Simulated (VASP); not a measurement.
## KScTe2: single point with PBEsol

KScTe2:

```xyz
8
Lattice="4.1859 0.0000 0.0000 0.0000 6.2170 0.0000 0.0000 0.0000 9.6675" Properties=species:S:1:pos:R:3 pbc="T T T"
K     0.0000    0.0000    8.6681
K     2.0930    3.1085    0.9994
Te    0.0000    3.1085    7.8388
Te    2.0930    0.0000    1.8287
Te    0.0000    3.1085    3.8708
Te    2.0930    0.0000    5.7967
Sc    0.0000    0.0000    3.7595
Sc    2.0930    3.1085    5.9080
```

```yaml
Program: VASP 6.6.1
Task: single point
Functional: PBEsol
Potentials_or_basis: VASP PAW PBE potentials, release 64 (K_sv, Te, Sc_sv)
Cutoff: 500 eV
k_mesh: 4 × 4 × 2
Occupations: fermi-dirac, width 0.03 eV
Spin: no spin polarisation
```

The pressure is 0.1 GPa and the largest force is 0.018 eV/Å. The band gap on the k mesh is 0.65 eV (least direct gap 0.67 eV).

Forces in eV/Å, atoms in the order of the input:
```
K    0.000  0.000  0.004
K    0.000  0.000 -0.004
Te   0.000  0.000  0.002
Te   0.000  0.000 -0.002
Te   0.000  0.000 -0.018
Te   0.000  0.000  0.018
Sc   0.000  0.000 -0.006
Sc   0.000  0.000  0.006
```

Levels at points of the mesh, in eV from the valence-band top:
| k point | band 28 | band 29 | band 30 | band 31 | band 32 | band 33 | band 34 | band 35 | band 36 | band 37 |
| --- | --- | --- | --- | --- | --- | --- | --- | --- | --- | --- |
| (0.00, 0.00, 0.00) | -1.52 | -1.09 | -0.53 | -0.23 | 0.00 | 0.67 | 1.03 | 1.11 | 1.27 | 1.65 |
| (0.50, 0.00, 0.00) | -1.79 | -1.55 | -1.55 | -1.24 | -1.24 | 0.65 | 0.65 | 1.57 | 1.57 | 1.89 |
| (0.00, 0.50, 0.00) | -1.71 | -0.94 | -0.94 | -0.80 | -0.80 | 0.93 | 0.93 | 1.71 | 1.71 | 1.85 |
| (0.50, 0.50, 0.00) | -2.19 | -1.75 | -1.75 | -1.33 | -1.33 | 1.45 | 1.45 | 1.62 | 1.62 | 1.83 |
| (0.00, 0.00, 0.50) | -1.41 | -1.33 | -1.12 | -0.36 | -0.08 | 0.80 | 1.03 | 1.11 | 1.38 | 1.65 |
| (0.50, 0.00, 0.50) | -1.91 | -1.53 | -1.53 | -1.27 | -1.27 | 0.74 | 0.74 | 1.58 | 1.58 | 1.86 |
| (0.00, 0.50, 0.50) | -1.69 | -0.84 | -0.84 | -0.79 | -0.79 | 1.03 | 1.03 | 1.70 | 1.70 | 1.78 |
| (0.50, 0.50, 0.50) | -2.10 | -1.75 | -1.75 | -1.24 | -1.24 | 1.43 | 1.43 | 1.58 | 1.58 | 1.82 |

Wall time 2.5 min on 1 thread of Intel Xeon 8481C, on a shared host, peak memory 0.43 GiB.

Caveat: semilocal functionals underestimate gaps, and a narrow one can read as zero; the PAW data sets were made with another functional, which shifts forces and pressure a little; spin-orbit coupling is left out, which moves the levels of the heavy elements. A k mesh can miss the band edges.
